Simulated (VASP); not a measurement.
**BP: single point with revPBE+D3(BJ)**

BP, a sheet with vacuum:

```
B P
1.0
     3.20932    0.00000    0.00000
    -1.60466    2.77935    0.00000
     0.00000    0.00000   23.80000
B P
1 1
Cartesian
  0.0000 1.8529 7.0000
  1.6047 0.9265 7.0000
```

- Program: VASP 6.6.1
- Task: single point
- Functional: revPBE
- Dispersion: D3(BJ)
- Potentials or basis: VASP PAW PBE potentials, release 64 (B, P)
- Cutoff: 420 eV
- k mesh: 12 × 12 × 1
- Occupations: gaussian, width 0.03 eV
- Spin: no spin polarisation

The band gap on the k mesh is 0.93 eV and the dispersion energy per atom is -0.278 eV.

Levels at points of the mesh, in eV from the valence-band top:
```csv
k point,band 2,band 3,band 4,band 5,band 6,band 7
"(0.00, 0.00, 0.00)",-4.13,-1.62,-1.62,3.78,4.68,4.68
"(0.50, 0.00, 0.00)",-8.32,-3.61,-1.04,1.51,2.88,7.90
```

Run time: 91 s on 1 thread of Intel Xeon 8259CL, with other jobs on the host, peak memory 0.29 GiB.
